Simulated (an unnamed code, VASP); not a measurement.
**Pt in VASP and in the unnamed code**

File POSCAR:

```
Pt
1.0
    0.0000000000      1.9850569796      1.9850569796
    1.9850569796      0.0000000000      1.9850569796
    1.9850569796      1.9850569796      0.0000000000
Pt
1
Direct
    0.0000000000      0.0000000000      0.0000000000
```

The input INCAR.step1:

```
PREC     = Accurate       # precision mode
ENCUT    = 520            # plane-wave cutoff, eV
EDIFF    = 1E-5           # SCF threshold, eV
ISMEAR   = 0              # smearing method
SIGMA    = 0.1            # smearing width, eV
LREAL    = False          # projectors in reciprocal space
LASPH    = True           # aspherical terms in the spheres
NELM     = 60             # most SCF steps
ALGO     = Normal         # electronic algorithm
ISIF     = 2              # what is computed and relaxed
LWAVE    = True           # write WAVECAR
LCHARG   = False          # write CHGCAR
GGA      = PE             # functional
NBANDS   = 11             # bands
KPAR     = 4
```

INCAR.step2

```
PREC     = Accurate       # precision mode
ENCUT    = 520            # plane-wave cutoff, eV
EDIFF    = 1E-6           # SCF threshold, eV
ISMEAR   = 0              # smearing method
SIGMA    = 0.1            # smearing width, eV
LREAL    = False          # projectors in reciprocal space
LASPH    = True           # aspherical terms in the spheres
NELM     = 60             # most SCF steps
ALGO     = Normal         # electronic algorithm
ISIF     = 2              # what is computed and relaxed
LWAVE    = False          # write WAVECAR
LCHARG   = False          # write CHGCAR
GGA      = PE             # functional
LHFCALC  = True           # exact exchange
HFSCREEN = 0.2079         # screening, 1/A
PRECFOCK = Normal       
ISTART   = 1            
NBANDS   = 11             # bands
KPAR     = 4
```

KPOINTS

```
regular mesh
0
Gamma
  12 12 12
```

Input for the unnamed code:

```yaml
crystal:
  lattice:
    - [0.0, 1.9850569796, 1.9850569796]
    - [1.9850569796, 0.0, 1.9850569796]
    - [1.9850569796, 1.9850569796, 0.0]
  atoms:
    - { symbol: Pt, position: [0.0, 0.0, 0.0] }
basis:
  ecutwfc: 420
kpoints:
  mp_grid: { grid: [12, 12, 12] }
  band_path:
    path:
      - [[0.0, 0.0, 0.0], [0.5, 0.0, 0.5], [0.625, 0.25, 0.625]]
      - [[0.375, 0.375, 0.75], [0.0, 0.0, 0.0], [0.5, 0.5, 0.5], [0.5, 0.25, 0.75], [0.5, 0.0, 0.5]]
    npoints: 4
hamiltonian:
  xc: hse06
scf:
  occupations: { method: gaussian, width: 0.1 }
output:
  forces: true
  stress: true
  eigenvalues: true
  populations: true
  dos: { projected: true, de: 0.02 }
  bader: false
  write_density: true
  write_potential: true
  elf: true
  volumetric_format: npy
```

Alike in both runs: task single point; functional HSE06; k mesh 12 × 12 × 12; occupations gaussian, width 0.1 eV; no spin polarisation.

```csv
,VASP,unnamed code
version,VASP 6.6.1,unnamed code
potentials or method,"VASP PAW PBE potentials, release 64 (Pt)","scalar-relativistic, plane waves, PAW"
plane-wave cutoff (eV),520,420
valence electrons in the cell,10,18
```

|  | VASP | unnamed code | unnamed code less VASP |
| --- | --- | --- | --- |
| gap on the k mesh at the Fermi level (eV) | none | none | - |
| pressure (GPa) | -7.9 | -8.2 | -0.30 |

A gap of «none» marks a metal or a gap that the smearing closes. With one functional, cell and mesh, what is left measures potentials, basis and numerics. VASP's potentials hold 10 valence electrons a cell and the unnamed code's 18, so a difference there can come from the potentials and not from the codes. The unnamed code's warnings: filled band counts differ across k points, stress exchange threshold loose, stress scf threshold loose.

Spin-orbit coupling is off throughout.

How long it took:

|  | VASP | unnamed code |
| --- | --- | --- |
| wall time | not given | 241 s |
| run on | 4 cores (one MPI rank each) | 2 threads |
| processor | Intel Xeon Platinum 8488C (Sapphire Rapids) | Intel Xeon Platinum 8259CL (Skylake/Cascade Lake) |
| launch command | `mpirun -np 4 vasp_std > vasp.out` | `dft run input.yaml --threads 2 --pin off --max-ram 5120MiB --backend cpu --events-out ev --progress --plain --runs-dir out` |

Each run was timed once on a shared host, so it is rough. A run may also have computed things that aren't shown. The unnamed code was a development build.
